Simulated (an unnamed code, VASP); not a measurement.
ZnO: VASP beside the unnamed code

```xyz
4
Lattice="3.2439 0.0000 0.0000 -1.6219 2.8093 0.0000 0.0000 0.0000 5.1970" Properties=species:S:1:pos:R:3 pbc="T T T"
Zn   -0.0251    1.9112    2.5767
Zn    1.6265    0.9555    0.0304
O     1.5871    0.9418    2.0231
O     0.0199    1.8208    4.5557
```

Alike in both runs: task single point; functional r2SCAN; k mesh 6 × 6 × 4; no spin polarisation.

|  | VASP | unnamed code |
| --- | --- | --- |
| version | VASP 6.6.1 | unnamed code |
| potentials or method | VASP PAW PBE potentials, release 64 (Zn, O), cutoff 520 eV | plane waves, PAW |
| occupations | gaussian, width 0.01 eV | fixed |
| valence electrons in the cell | 36 | 36 |

```csv
,VASP,unnamed code,unnamed code less VASP
pressure (GPa),0.8,-0.2,-1.02
"traceless stress, the component that is largest in VASP (GPa)",-1.47,-1.39,+0.077
rms of the force components (eV/Å),0.326,0.316,-0.0098
```

VASP's potentials were made for PBE, not for r2SCAN. Atom by atom the forces differ by 0.016 eV/Å (rms over components). The unnamed code's warnings: stress scf threshold loose.
